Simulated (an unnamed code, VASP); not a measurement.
## Two plane-wave programs on MgScC2N2

```
Mg Sc C N
1.0
     3.27912    1.15303   -0.02852
     0.88884    3.36091    0.00350
    -1.90394   -2.16615    7.03943
Mg Sc C N
1 1 2 2
Direct
  0.00000 0.00000 0.00000
  0.50000 0.50000 0.50000
  0.22159 0.22168 0.80575
  0.77841 0.77832 0.19425
  0.27302 0.27301 0.66109
  0.72698 0.72699 0.33891
```

Alike in both runs: functional PBE; k mesh 4 × 4 × 4; occupations gaussian, width 0.1 eV; no spin polarisation.

The unnamed code relaxed the structure, and its values are those at the end. VASP's run is a single point on that final structure, the one shown.

|  | VASP | unnamed code |
| --- | --- | --- |
| version | VASP 6.6.1 | unnamed code |
| potentials or method | VASP PAW PBE potentials, release 64 (Mg, Sc_sv, C, N) | scalar-relativistic, plane waves, PAW |
| plane-wave cutoff (eV) | 520 | 420 |
| valence electrons in the cell | 31 | 39 |

VASP gave:

- gap on the k mesh at the Fermi level (eV): none
- pressure (GPa): 0.5
- rms of the force components (eV/Å): 0.072

Q: Estimate the unnamed code's values.

A: gap on the k mesh at the Fermi level (eV): none; pressure (GPa): 0.1; rms of the force components (eV/Å): 0.008.

A gap of «none» marks a metal or a gap that the smearing closes. The functional is the same, so the differences come from potentials, cutoffs and numerics. VASP's potentials hold 31 valence electrons a cell and the unnamed code's 39, so a difference there can come from the potentials and not from the codes.

The k mesh is coarse, so the values compare programs but aren't converged. Noted on VASP's run: the standard files for N, O and F lose accuracy on very short bonds.

Run times:

- unnamed code: 155 s of wall time on 1 thread of an Intel Xeon Platinum 8488C (Sapphire Rapids), started by `dft run input.yaml --threads 1 --pin off --max-ram 2560MiB --backend cpu --events-out ev --progress --plain --runs-dir out`.

Each run was timed once on a shared host, so it is rough. The unnamed code's time covers its whole relaxation, of 32 steps. The unnamed code was a development build.
